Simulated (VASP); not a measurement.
# Ba2Te3 (R-3m) in VASP: single point with r2SCAN

Aim: the single point of Ba2Te3 with r2SCAN.

Everything below comes from runs of VASP 6.6.1. Logs are shortened: lines on timing, memory, paths and dates and some standing lists are left out, and cuts for length are marked.

## (1) The cell of the first run

Symmetry: R-3m, No. 166, trigonal system. The conventional cell has a = 4.414 Å, b = 4.414 Å, c = 30.741 Å, α = 90.00°, β = 90.00°, γ = 120.00°. Within 4.7 Å of Te (site symmetry -3m) lie 6 Ba at 3.25 Å and 12 Te at 4.41 to 4.62 Å. Te (site symmetry 3m) has 3 Ba at 3.14 Å and 3 Te at 3.60 Å within 4.1 Å. Ba (site symmetry 3m) has 6 Te at 3.14 to 3.25 Å within 4.1 Å.

## (2) Single point, r2SCAN

File POSCAR:

```
Ba2Te3
1.0
    0.9226640000     -2.0597460000     -3.7935900000
    0.0000000000      2.2569550000     -3.7935900000
    9.6365580000      2.0597460000      3.7935900000
Te Ba
3 2
Direct
    0.0000000000      0.0000000000      0.0000000000
    0.7920000000      0.7920000000      0.3760000000
    0.2080000000      0.2080000000      0.6240000000
    0.3990000000      0.3990000000      0.1970000000
    0.6010000000      0.6010000000      0.8030000000
```

File INCAR.step1:

```
SYSTEM = Ba2Te3
PREC = Accurate
ENCUT = 520
ISMEAR = 1
SIGMA = 0.1082
LREAL = .False.
LASPH = .True.
NELM = 60
NBANDS = 27
GGA = PE
ALGO = Normal
EDIFF = 1E-4
LWAVE = .True.
LCHARG = .False.
```

File INCAR.step2:

```
SYSTEM = Ba2Te3
PREC = Accurate
ENCUT = 520
EDIFF = 1E-6
ISMEAR = 1
SIGMA = 0.1082
LREAL = .False.
LASPH = .True.
NELM = 60
ALGO = Normal
ISIF = 2
LWAVE = .False.
LCHARG = .True.
METAGGA = R2SCAN
LMIXTAU = .True.
LELF = .True.
LVHAR = .True.
NBANDS = 27
ISTART = 1
```

File KPOINTS:

```
Automatic mesh
0
Gamma
  9 9 9
  0 0 0
```

Potentials or basis: VASP PAW PBE potentials, release 64 (Te, Ba_sv).

Started as:

```sh
$ cat potpaw_PBE.64/Te/POTCAR potpaw_PBE.64/Ba_sv/POTCAR > POTCAR
$ cp INCAR.step1 INCAR
$ mpirun -np 1 vasp_std > vasp.out
$ cp INCAR.step2 INCAR
$ mpirun -np 1 vasp_std > vasp.out
```

OUTCAR:

```text
SYSTEM = Ba2Te3
   PREC = Accurate
   ENCUT = 520
   EDIFF = 1E-6
   ISMEAR = 1
   LREAL = .False.
   LASPH = .True.
   NELM = 60
   ISIF = 2
   METAGGA = R2SCAN
   ISTART = 1

 ion  position               nearest neighbor table
   1  0.000  0.000  0.000-   4 3.25   5 3.25   5 3.25   4 3.25   5 3.25   4 3.25
   2  0.792  0.792  0.376-   4 3.14   4 3.14   4 3.14   3 3.60   3 3.60   3 3.60
   3  0.208  0.208  0.624-   5 3.14   5 3.14   5 3.14   2 3.60   2 3.60   2 3.60
   4  0.399  0.399  0.197-   2 3.14   2 3.14   2 3.14   1 3.25   1 3.25   1 3.25
   5  0.601  0.601  0.803-   3 3.14   3 3.14   3 3.14   1 3.25   1 3.25   1 3.25

  LATTYP: Found a trigonal (rhomboedric) cell.
 ALAT       =    10.5592220000
 COS(alpha) =     0.9126201251

  Lattice vectors:

 A1 = (  10.5592220000,   0.0000000000,   0.0000000000)
 A2 = (   9.6365580000,   4.3167010000,   0.0000000000)
 A3 = (   9.6365580000,   2.0597460000,   3.7935900000)

Analysis of symmetry for initial positions (statically):
=====================================================================
 Subroutine PRICEL returns:
 Original cell was already a primitive cell.

 Routine SETGRP: Setting up the symmetry group for a
 trigonal (rhombohedral) supercell.

 Subroutine GETGRP returns: Found 12 space group operations
 (whereof 12 operations were pure point group operations)
 out of a pool of 12 trial point group operations.

The static configuration has the point symmetry D_3d.

Analysis of symmetry for dynamics (positions and initial velocities):
=====================================================================
 Subroutine PRICEL returns:
 Original cell was already a primitive cell.

 Routine SETGRP: Setting up the symmetry group for a
 trigonal (rhombohedral) supercell.

 Subroutine GETGRP returns: Found 12 space group operations
 (whereof 12 operations were pure point group operations)
 out of a pool of 12 trial point group operations.

The dynamic configuration has the point symmetry D_3d.

 Subroutine INISYM returns: Found 12 space group operations
 (whereof 12 operations are pure point group operations),
 and found     1 'primitive' translations

----------------------------------------------------------------------------------------

                                     Primitive cell

  volume of cell :     172.9156

  direct lattice vectors                    reciprocal lattice vectors
     0.922664000 -2.059746000 -3.793590000     0.094703947 -0.211416097 -0.125779701
     0.000000000  2.256955000 -3.793590000     0.000000000  0.231658389 -0.125779918
     9.636558000  2.059746000  3.793590000     0.094703947  0.020242292  0.012042931

  length of vectors
     4.414202933  4.414201056 10.559220083     0.263602232  0.263602347  0.097589037

  position of ions in fractional coordinates (direct lattice)
     0.000000000  0.000000000  0.000000000
     0.792000000  0.792000000  0.376000000
     0.208000000  0.208000000  0.624000000
     0.399000000  0.399000000  0.197000000
     0.601000000  0.601000000  0.803000000

  ion indices of the primitive-cell ions
   primitive index   ion index
                 1           1
                 2           2
                 3           3
                 4           4
                 5           5

----------------------------------------------------------------------------------------

 KPOINTS: Automatic mesh

Automatic generation of k-mesh.
 Grid dimensions read from file:
 generate k-points for:    9    9    9

 Generating k-lattice:

  Cartesian coordinates                     Fractional coordinates (reciprocal lattice)
     0.010522661 -0.023490677 -0.013975522     0.111111111  0.000000000  0.000000000
     0.000000000  0.025739821 -0.013975546     0.000000000  0.111111111 -0.000000000
     0.010522661  0.002249144  0.001338103     0.000000000  0.000000000  0.111111111

  Length of vectors
     0.029289137  0.029289150  0.010843226

  Shift w.r.t. Gamma in fractional coordinates (k-lattice)
     0.000000000  0.000000000  0.000000000

 Subroutine IBZKPT returns following result:
 ===========================================

 Found     85 irreducible k-points:

 Following reciprocal coordinates:
            Coordinates               Weight
  0.000000  0.000000  0.000000      1.000000
  0.111111  0.000000  0.000000      6.000000
  0.222222  0.000000  0.000000      6.000000
  0.333333  0.000000  0.000000      6.000000
  0.444444  0.000000  0.000000      6.000000
  0.111111  0.111111  0.000000      6.000000
[... 16 lines left out ...]
 -0.333333  0.333333 -0.000000      6.000000
  0.444444  0.444444  0.000000      6.000000
 [... further k-points ...]
   k-points           NKPTS =     85   k-points in BZ     NKDIM =     85   number of bands    NBANDS=     27
   number of dos      NEDOS =    301   number of ions     NIONS =      5
   total plane-waves  NPLWV = 103680
   dimension x,y,z NGX =    36 NGY =   36 NGZ =   80
   dimension x,y,z NGXF=    72 NGYF=   72 NGZF=  160
   ions per type =               3   2
   NGX,Y,Z   is equivalent  to a cutoff of  13.56, 13.56, 12.60 a.u.
   NGXF,Y,Z  is equivalent  to a cutoff of  27.12, 27.12, 25.19 a.u.
 SYSTEM =  Ba2Te3
   PREC   = accura    normal or accurate (medium, high low for compatibility)
   ISTART =      1    job   : 0-new  1-cont  2-samecut
   ICHARG =      0    charge: 1-file 2-atom 10-const
   ISPIN  =      1    spin polarized calculation?
   LNONCOLLINEAR =      F non collinear calculations
   LSORBIT =      F    spin-orbit coupling
   LASPH  =      T    aspherical Exc in radial PAW
   ENCUT  =  520.0 eV  38.22 Ry    6.18 a.u.   8.21  8.21 19.63*2*pi/ulx,y,z
   NELM   =     60;   NELMIN=  2; NELMDL=  0     # of ELM steps
   EDIFF  = 0.1E-05   stopping-criterion for ELM
   LREAL  =      F    real-space projection
   EDIFFG = 0.1E-04   stopping-criterion for IOM
   NSW    =      0    number of steps for IOM
   IBRION =     -1    ionic relax: 0-MD 1-quasi-New 2-CG
   NFREE  =      0    steps in history (QN), initial steepest desc. (CG)
   ISIF   =      2    stress and relaxation
   ISYM   =      2    0-nonsym 1-usesym 2-fastsym
   POTIM  = 0.5000    time-step for ionic-motion
   TEBEG  =    0.0;   TEEND  =   0.0 temperature during run
   PSTRESS=    0.0 pullay stress
   NELECT =      38.0000    total number of electrons
   NUPDOWN=      -1.0000    fix difference up-down
   EMIN   =  10.00;   EMAX   =-10.00  energy-range for DOS
   EFERMI =   0.00;   METHOD = LEGACY
   ISMEAR =     1;   SIGMA  =   0.11  broadening in eV -4-tet -1-fermi 0-gaus
   EFERMI_NEDOS =   21; number of points for ismear=-14 and -15
   IALGO  =     38    algorithm
   IMIX   =      4    mixing-type and parameters
     AMIX     =   0.40;   BMIX     =  1.00
     AMIX_MAG =   1.60;   BMIX_MAG =  1.00
  volume/ion in A,a.u.               =      34.58       233.38
  Fermi-wavevector in a.u.,A,eV,Ry     =   0.987926  1.866910 13.279267  0.975999
  Thomas-Fermi vector in A             =   2.119416
   LORBIT       =      0    0 simple, 1 ext, 2 COOP (PROOUT), +10 PAW based schemes
   METAGGA = R2SCAN    functional components
   LHFCALC =     F    Hartree Fock is set to
   AEXX    =    0.0000 exact exchange contribution
   IVDW    =     0    specifies the selected vdW correction
   LEPSILON=     F    determine dielectric tensor
   LRPA    =     F    only Hartree local field effects (RPA)
 non-spin polarized calculation
 Methfessel and Paxton  Order N= 1 SIGMA  =   0.11
  energy-cutoff  :      520.00
  volume of cell :      172.92
 maximum number of plane-waves:      4701
 NGX is ok and might be reduce to    36

 number of electron      38.0000000 magnetization

 Free energy of the ion-electron system (eV)
  ---------------------------------------------------
  ext. energy  EPLUGINS =         0.00000000
  ---------------------------------------------------
  free energy    TOTEN  =      -133.16510986 eV

  energy without entropy =     -133.17118367  energy(sigma->0) =     -133.16713447

 E-fermi :   3.8729     XC(G=0):  -9.5597

 val. band max:        3.8684565991   @ k =  -0.3333   0.2222   0.1111
 cond. band min:       3.8737167093   @ k =   0.4444   0.2222   0.0000
 fundamental gap:      0.0052601103
 Fermi energy:         3.8728546658

 k-point     1 :       0.0000    0.0000    0.0000
  band No.  band energies     occupation
      1     -23.5850      2.00000
      2     -23.5673      2.00000
      3      -9.5757      2.00000
      4      -8.9222      2.00000
      5      -8.3646      2.00000
      6      -8.3646      2.00000
[... 19 lines left out ...]
     26       8.3204      0.00000
     27       8.5849      0.00000

 k-point     2 :       0.1111    0.0000    0.0000
  band No.  band energies     occupation
      1     -23.5785      2.00000
      2     -23.5617      2.00000
      3      -9.5068      2.00000
      4      -8.9181      2.00000
      5      -8.5853      2.00000
      6      -8.4478      2.00000
[... 19 lines left out ...]
     26       8.4870      0.00000
     27       9.0063      0.00000

 k-point     3 :       0.2222    0.0000    0.0000
  band No.  band energies     occupation
      1     -23.5616      2.00000
      2     -23.5476      2.00000
      3      -9.3252      2.00000
      4      -9.0345      2.00000
      5      -8.8818      2.00000
      6      -8.5805      2.00000
[... 19 lines left out ...]
     26       9.1554      0.00000
     27       9.7370      0.00000

 k-point     4 :       0.3333    0.0000    0.0000
  band No.  band energies     occupation
      1     -23.5419      2.00000
      2     -23.5319      2.00000
      3      -9.3833      2.00000
      4      -9.0978      2.00000
      5      -8.9696      2.00000
      6      -8.5753      2.00000
[... 19 lines left out ...]
     26       9.8159      0.00000
     27       9.9713      0.00000
[... 516 lines left out ...]
      4      -9.1820      2.00000
      5      -8.9119      2.00000
      6      -8.6816      2.00000
[... 19 lines left out ...]
     26      10.0688      0.00000
     27      10.1681      0.00000

 k-point    23 :      -0.3333    0.3333   -0.0000
  band No.  band energies     occupation
      1     -23.5171      2.00000
      2     -23.5170      2.00000
      3      -9.2086      2.00000
      4      -9.1392      2.00000
      5      -9.1385      2.00000
      6      -8.7735      2.00000
[... 19 lines left out ...]
     26       9.2424      0.00000
     27      10.5257      0.00000

 k-point    24 :       0.4444    0.4444    0.0000
  band No.  band energies     occupation
      1     -23.5283      2.00000
      2     -23.5222      2.00000
      3      -9.5301      2.00000
      4      -9.2516      2.00000
      5      -8.7252      2.00000
      6      -8.5575      2.00000
[... 19 lines left out ...]
     26      10.3132      0.00000
     27      10.3310      0.00000

 [... further k-points ...]

------------------------ aborting loop because EDIFF is reached ----------------------------------------

  FORCE on cell =-STRESS in cart. coord.  units (eV):
  Direction    XX          YY          ZZ          XY          YZ          ZX
  --------------------------------------------------------------------------------------
  -------------------------------------------------------------------------------------
  Total       12.8614120     14.0121265     14.0476808     -0.2577336     -0.0327675     -0.1533355
  in kB      119.1694548    129.8315827    130.1610169     -2.3880717     -0.3036122     -1.4207544
  external PRESSURE =     126.3873515 kB  Pullay stress =       0.0000000 kB

 VOLUME and BASIS-vectors are now :
 -----------------------------------------------------------------------------
  energy-cutoff  :      520.00
  volume of cell :      172.92
      direct lattice vectors                 reciprocal lattice vectors
     0.922664000 -2.059746000 -3.793590000     0.094703947 -0.211416097 -0.125779701
     0.000000000  2.256955000 -3.793590000     0.000000000  0.231658389 -0.125779918
     9.636558000  2.059746000  3.793590000     0.094703947  0.020242292  0.012042931

 POSITION                                       TOTAL-FORCE (eV/Angst)
 -----------------------------------------------------------------------------------
      0.00000      0.00000      0.00000         0.000000      0.000000     -0.000000
      4.35410      0.93065     -4.58266         1.660396      0.354898      0.211142
      6.20513      1.32630      0.78907        -1.660396     -0.354898     -0.211142
      2.26654      0.48446     -2.27995        -0.559128     -0.119510     -0.071101
      8.29268      1.77250     -1.51364         0.559128      0.119510      0.071101
 -----------------------------------------------------------------------------------
    total drift:                               -0.000000     -0.000000     -0.000000

  FREE ENERGIE OF THE ION-ELECTRON SYSTEM (eV)
  ---------------------------------------------------
  free  energy   TOTEN  =      -133.1651098649 eV

  energy  without entropy=     -133.1711836663  energy(sigma->0) =     -133.16713447
```

Wall time 32 min (1 thread of AMD EPYC (Zen 4), shared host); peak memory 0.56 GiB.

What came out:

* Free energy: -133.1651 eV
* Pressure: 12.6 GPa
* Largest force: 1.711 eV/Å
* Band gap on the k mesh: zero (bands 19 and 20 overlap by 0.47 eV)

Forces in eV/Å, atoms in the order of the input:
```
Te   0.000  0.000  0.000
Te   1.660  0.355  0.211
Te  -1.660 -0.355 -0.211
Ba  -0.559 -0.120 -0.071
Ba   0.559  0.120  0.071
```

Stress tensor (GPa, compression positive):
```
11.92 -0.24 -0.14
-0.24 12.98 -0.03
-0.14 -0.03 13.02
```

Caveat: the cell stands under pressure; the PAW data sets were made with another functional, which shifts forces and pressure a little; spin-orbit coupling is left out, which moves the levels of the heavy elements.
